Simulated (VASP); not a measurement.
# TaMnB4 (P6/mmm) in VASP: further runs, part 2 of 2

VASP 6.6.1. Earlier steps stand in the parts before.

### Step 4. Single point, PBE, collinear spin, ferromagnetic start (7.94 Å³/atom)

This run uses another cell than the first one, of 7.94 Å³/atom.

Input file INCAR:

```
PREC     = Accurate       # precision mode
ENCUT    = 520            # plane-wave cutoff, eV
EDIFF    = 1E-7           # SCF threshold, eV
ISMEAR   = 0              # smearing method
SIGMA    = 0.1            # smearing width, eV
LREAL    = False          # projectors in reciprocal space
LASPH    = True           # aspherical terms in the spheres
NELM     = 150            # most SCF steps
ALGO     = Normal         # electronic algorithm
ISIF     = 2              # what is computed and relaxed
LWAVE    = False          # write WAVECAR
LCHARG   = False          # write CHGCAR
ISPIN    = 2              # spin polarisation
MAGMOM   = 0 2.35 0 0 0 0 # initial moments
LORBIT   = 11             # projections on sites
LMAXMIX  = 4              # l up to which the mixer works
GGA      = PE             # functional
NBANDS   = 31             # bands
```

Input file KPOINTS:

```
regular mesh
0
Gamma
  12 12 6
```

Input file POSCAR:

```
TaMnB4
1.0
    3.0085111797      0.0000000000      0.0000000000
   -1.5042555899      2.6054471092      0.0000000000
    0.0000000000      0.0000000000      6.0760293890
Ta Mn B
1 1 4
Direct
    0.0000000000      0.0000000000      0.5000000000
    0.0000000000      0.0000000000      0.0000000000
    0.3333333333      0.6666666667      0.7686346487
    0.3333333333      0.6666666667      0.2313653513
    0.6666666667      0.3333333333      0.7686346487
    0.6666666667      0.3333333333      0.2313653513
```

On the command line:

```sh
$ cat potpaw_PBE.64/Ta_pv/POTCAR potpaw_PBE.64/Mn_pv/POTCAR potpaw_PBE.64/B/POTCAR > POTCAR
$ mpirun -np 1 vasp_std > vasp.out
```

Run time: 1.8 min. Hardware: 1 thread of Intel Xeon 6975P-C (Granite Rapids), shared host; peak memory 0.31 GiB.

It converged, with:

| Item | Value |
| --- | --- |
| Free energy | -50.4280 eV |
| Pressure | 18.6 GPa |
| Largest force | 0.017 eV/Å |
| Band gap on the k mesh | zero (filled and empty bands overlap) |
| Net moment | 1.98 μB per cell |
| Site moments | Ta -0.03; Mn +2.00; B +0.00 μB |
| Valence electrons inside the program's atomic spheres | Ta 9.18; Mn 12.03; B 2.06 |

Forces on the atoms (eV/Å):
```
Ta   0.000  0.000  0.000
Mn   0.000  0.000  0.000
B    0.000  0.000  0.017
B    0.000  0.000 -0.017
B    0.000  0.000  0.017
B    0.000  0.000 -0.017
```

Levels at points of the mesh, in eV from the Fermi level:
Spin up:
```
           k point  band 17  band 18  band 19  band 20  band 21  band 22
(0.00, 0.00, 0.00)    -1.95    -1.77    -1.77    -0.24     0.62     0.62
(0.50, 0.00, 0.00)    -1.35    -1.05    -0.99     2.31     2.39     2.60
(0.00, 0.00, 0.50)    -2.17    -0.43    -0.42    -0.42     0.29     0.29
(0.50, 0.00, 0.50)    -1.44    -1.35     0.19     1.27     1.78     2.56
```
Spin down:
```tsv
k point	band 14	band 15	band 16	band 17	band 18	band 19	band 20	band 21
(0.00, 0.00, 0.00)	-2.05	-2.05	-1.74	-1.74	-0.96	-0.96	1.08	1.08
(0.50, 0.00, 0.00)	-4.52	-4.41	-3.95	0.08	0.73	1.22	2.43	3.11
(0.00, 0.00, 0.50)	-3.64	-1.41	-1.41	-0.50	-0.42	-0.42	-0.30	1.47
(0.50, 0.00, 0.50)	-5.16	-3.66	-3.58	0.43	0.73	1.37	1.68	2.14
```

Caveat: the cell stands under pressure; spin-orbit coupling is left out, which moves the levels of the heavy elements; a cell with one magnetic atom can't hold antiferromagnetic order, which such compounds often take.

### Step 5. Single point, PBE, collinear spin, ferromagnetic start

Input file INCAR:

```
SYSTEM = TaMnB4
  PREC = Accurate
  ENCUT = 500
  EDIFF = 1E-6
  ISMEAR = 0
  SIGMA = 0.2
  LREAL = .FALSE.
  LASPH = .TRUE.
  NELM = 200
  ALGO = Normal
  ISIF = 2
  LWAVE = .FALSE.
  LCHARG = .TRUE.
  ISPIN = 2
  MAGMOM = 0 2.35 0 0 0 0
  LORBIT = 11
  LMAXMIX = 4
  GGA = PE
  LELF = .TRUE.
  LVHAR = .TRUE.
  NBANDS = 31
  GGA_COMPAT = .FALSE.
```

Input file KPOINTS:

```
regular mesh
0
G
  12 12 6
  0 0 0
```

Input file POSCAR:

```
TaMnB4
1.0
    3.0518270433      0.0000000000      0.0000000000
   -1.5259135217      2.6429597475      0.0000000000
    0.0000000000      0.0000000000      6.2816302184
Ta Mn B
1 1 4
Direct
    0.0000000000      0.0000000000      0.5000000000
    0.0000000000      0.0000000000      0.0000000000
    0.3333333333      0.6666666667      0.7658637647
    0.3333333333      0.6666666667      0.2341362353
    0.6666666667      0.3333333333      0.7658637647
    0.6666666667      0.3333333333      0.2341362353
```

On the command line:

```sh
$ cat potpaw_PBE.64/Ta_pv/POTCAR potpaw_PBE.64/Mn_pv/POTCAR potpaw_PBE.64/B/POTCAR > POTCAR
$ mpirun -np 1 vasp_std > vasp.out
```

Wall time 4.5 min (1 thread of Oxide Virtual Turin-like, shared host); peak memory 0.28 GiB.

Results (log left out):

- Free energy: -50.6089 eV
- Pressure: 0.4 GPa
- Largest force: 0.011 eV/Å
- Net moment: 2.18 μB per cell
- Site moments: Ta -0.04; Mn +2.23; B -0.00 μB
- Valence electrons inside the program's atomic spheres: Ta 9.05; Mn 11.87; B 1.99

Forces in eV/Å, atoms in the order of the input:
```
Ta   0.000  0.000  0.000
Mn   0.000  0.000  0.000
B    0.000  0.000  0.011
B    0.000  0.000 -0.011
B    0.000  0.000  0.011
B    0.000  0.000 -0.011
```

Levels at points of the mesh, in eV from the Fermi level:
Spin up:
```
           k point  band 16  band 17  band 18  band 19  band 20  band 21  band 22  band 23
(0.00, 0.00, 0.00)    -1.93    -1.93    -1.63    -1.63    -0.57     0.51     0.51     2.54
(0.50, 0.00, 0.00)    -4.40    -1.42    -1.18    -1.15     1.91     2.08     2.21     3.89
(0.00, 0.00, 0.50)    -2.54    -2.31    -0.61    -0.31    -0.31     0.08     0.08     1.86
(0.50, 0.00, 0.50)    -4.00    -1.56    -1.42    -0.10     1.15     1.53     2.08     2.94
```
Spin down:
```csv
k point,band 13,band 14,band 15,band 16,band 17,band 18,band 19,band 20,band 21,band 22
"(0.00, 0.00, 0.00)",-2.99,-1.70,-1.70,-1.60,-1.60,-0.80,-0.80,1.01,1.01,1.01
"(0.50, 0.00, 0.00)",-4.43,-4.39,-4.28,-3.55,0.11,0.88,1.29,2.24,2.79,3.28
"(0.00, 0.00, 0.50)",-3.20,-3.20,-1.09,-1.09,-0.69,-0.32,-0.32,-0.25,1.36,1.36
"(0.50, 0.00, 0.50)",-5.08,-4.93,-3.55,-3.30,0.45,0.88,1.28,1.41,2.15,2.94
```

Caveat: spin-orbit coupling is left out, which moves the levels of the heavy elements; a cell with one magnetic atom can't hold antiferromagnetic order, which such compounds often take.

### Step 6. The runs side by side

```tsv
cell	cutoff (eV)	smearing	gap on the mesh (eV)	pressure (GPa)	moment (μB)	largest force (eV/Å)
a = 3.052, b = 3.052, c = 6.281 Å, angles 90.0, 90.0, 120.0°, 6 atoms, atomic positions A	520	gaussian 0.1 eV	none	0.4	2.18	0.01
a = 3.072, b = 3.072, c = 6.384 Å, angles 90.0, 90.0, 120.0°, 6 atoms, atomic positions B	520	gaussian 0.1 eV	none	-6.8	2.26	0.01
a = 3.009, b = 3.009, c = 6.076 Å, angles 90.0, 90.0, 120.0°, 6 atoms, atomic positions C	520	gaussian 0.1 eV	none	18.6	1.98	0.02
a = 3.052, b = 3.052, c = 6.282 Å, angles 90.0, 90.0, 120.0°, 6 atoms, atomic positions A	500	gaussian 0.2 eV	none	0.4	2.18	0.01
```

Alike in all rows: task single point; level PBE; potentials or basis VASP PAW PBE potentials, release 64 (Ta_pv, Mn_pv, B); spin collinear, ferromagnetic start; k mesh 12 × 12 × 6.

Caveats: spin-orbit coupling is left out, which moves the levels of the heavy elements; a cell with one magnetic atom can't hold antiferromagnetic order, which such compounds often take; the cell stands under tension (at least some runs); the cell stands under pressure (at least some runs).

Total energies depend on the potentials used, so only differences within one code and one set of settings carry meaning.
